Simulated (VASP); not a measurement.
## Mo: single point with r2SCAN

The system is Mo.

```xyz
4
Lattice="-2.7488 0.0000 0.0000 -1.3744 -2.3805 0.0000 0.0000 0.0000 10.8856" Properties=species:S:1:pos:R:3 pbc="T T T"
Mo   -1.3744   -2.3805    8.8687
Mo   -1.3744   -2.3805    1.2670
Mo   -1.3744   -2.3805    3.8009
Mo   -1.3744   -2.3805    6.3348
```

This isn't the form of Mo at room conditions, which is bcc.

This cell differs from its parent crystal: the distance across one plane changed.

```json
{"Program": "VASP 6.6.1", "Task": "single point", "Functional": "r2SCAN", "Potentials or basis": "VASP PAW PBE potentials, release 64 (Mo_sv)", "Cutoff": "520 eV", "k mesh": "24 × 24 × 6", "Occupations": "gaussian, width 0.15 eV", "Spin": "no spin polarisation"}
```

```yaml
Pressure: -5.0 GPa
Largest_force: 0.824 eV/Å
Band_gap_on_the_k_mesh: zero (bands 28 and 29 overlap by 1.50 eV)
```

Forces in eV/Å, atoms in the order of the input:
```
Mo   0.000  0.000  0.824
Mo   0.000  0.000 -0.824
Mo   0.000  0.000 -0.551
Mo   0.000  0.000  0.551
```

Stress tensor (GPa, compression positive):
```
 -1.70   0.00   0.00
  0.00  -1.70   0.00
  0.00   0.00 -11.66
```

Levels at points of the mesh, in eV from the Fermi level:
```csv
k point,band 25,band 26,band 27,band 28,band 29,band 30,band 31,band 32
"(0.00, 0.00, 0.00)",-0.92,-0.65,-0.65,-0.42,-0.42,-0.33,-0.17,-0.17
"(0.50, 0.00, 0.00)",-0.50,-0.20,0.49,0.75,0.90,1.15,1.88,3.35
"(0.00, 0.00, 0.50)",-0.91,-0.74,-0.69,-0.69,-0.37,-0.37,-0.19,-0.19
"(0.50, 0.00, 0.50)",-1.54,-0.83,-0.13,0.66,2.24,2.53,2.57,3.15
```

Wall time 76 min on 1 thread of Oxide Virtual Turin-like Processor (shared host), peak memory 0.48 GiB.

Caveat: the cell differs from its parent crystal (the distance across one plane changed); the stress differs along the axes, from -12 to -2 GPa; the PAW data sets were made with another functional, which shifts forces and pressure a little.
